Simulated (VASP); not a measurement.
Write the native input for VASP 6.6.1 that does the following.

| Property | Result |
| --- | --- |
| Task | single point |
| Functional | PBE |
| Dispersion | D3(BJ) |
| Potentials or basis | VASP PAW PBE potentials, release 64 (Cd, Te) |
| Cutoff | 400 eV |
| k mesh | 9 × 9 × 1 |
| Occupations | gaussian, width 0.02 eV |
| Spin | no spin polarisation |
| Dipole correction | yes |
| Further INCAR settings | ALGO = Normal; EDIFF = 1e-06; NBANDS = 16; NELMDL = -8 |

The structure of CdTe lies in POSCAR:

```
CdTe
1.0
    4.5990000000      0.0000000000      0.0000000000
   -2.2995000000      3.9828508320      0.0000000000
    0.0000000000      0.0000000000     28.0000000000
Cd Te
1 1
Direct
    0.3333333333      0.6666666667      0.5127500000
    0.6666666667      0.3333333333      0.4872500000
```

These files were run (other wordings do the same):

INCAR

```
SYSTEM = CdTe
PREC = Accurate ; ENCUT = 400
EDIFF = 1E-6 ; ISMEAR = 0
SIGMA = 0.02 ; LREAL = .False.
LASPH = .True. ; NELM = 120
ALGO = Normal ; ISIF = 2
LWAVE = .False. ; LCHARG = .False.
LDIPOL = .True. ; IDIPOL = 3
DIPOL = 0.5 0.5 0.500 ; GGA = PE
IVDW = 12 ; NBANDS = 16
GGA_COMPAT = .False. ; NELMDL = -8
```

KPOINTS

```
regular mesh
0
Gamma
  9 9 1
  0 0 0
```

Potentials or basis: VASP PAW PBE potentials, release 64 (Cd, Te).

The run is started by

```bash
$ cat potpaw_PBE.64/Cd/POTCAR potpaw_PBE.64/Te/POTCAR > POTCAR
$ mpirun -np 1 vasp_std > vasp.out
```

It gave:

* Largest force: 0.110 eV/Å
* Band gap on the k mesh: 1.47 eV
* Dispersion energy per atom: -0.157 eV

Caveat: spin-orbit coupling is left out, which moves the levels of the heavy elements.

Run time: 120 s on 1 thread of Intel Xeon 8481C, with other jobs on the host, peak memory 0.43 GiB.
